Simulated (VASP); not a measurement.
Here is a VASP 6.6.1 calculation.

File INCAR:

```
SYSTEM = CaO
ALGO     = Normal         ! electronic algorithm
EDIFF    = 1E-6           ! SCF threshold, eV
ENCUT    = 600            ! plane-wave cutoff, eV
GGA      = PE             ! functional
GGA_COMPAT= .False.      
ISIF     = 2              ! what is computed and relaxed
ISMEAR   = 0              ! smearing method
LASPH    = .True.         ! aspherical terms in the spheres
LCHARG   = .False.        ! write CHGCAR
LREAL    = .False.        ! projectors in reciprocal space
LWAVE    = .False.        ! write WAVECAR
NBANDS   = 15             ! bands
NELM     = 120            ! most SCF steps
PREC     = Accurate       ! precision mode
SIGMA    = 0.05           ! smearing width, eV
```

The input KPOINTS:

```
k-points
0
Gamma
  8 8 8
  0 0 0
```

Contents of POSCAR:

```
CaO
1.0
    0.0000000000      2.4489986189      2.4489986189
    2.4489986189      0.0000000000      2.4489986189
    2.4489986189      2.4489986189      0.0000000000
Ca O
1 1
Direct
    0.5000000000      0.5000000000      0.5000000000
    0.0000000000      0.0000000000      0.0000000000
```

Potentials or basis: VASP PAW PBE potentials, release 64 (Ca_sv, O).

Launch:

```sh
$ cat potpaw_PBE.64/Ca_sv/POTCAR potpaw_PBE.64/O/POTCAR > POTCAR
$ mpirun -np 1 vasp_std > vasp.out
```

Question: What does it give for the band gap on the k mesh?

Answer: 3.64 eV (least direct gap 4.03 eV).

Question: Predict the pressure.

Answer: -3.6 GPa.

Caveat: the cell stands under tension. A k mesh can miss the band edges.

Run time: the PBE single point behind this (2 atoms in its input) took 23 s of wall time on one MPI rank of Intel Xeon 8481C. The host was shared, so the time is rough.
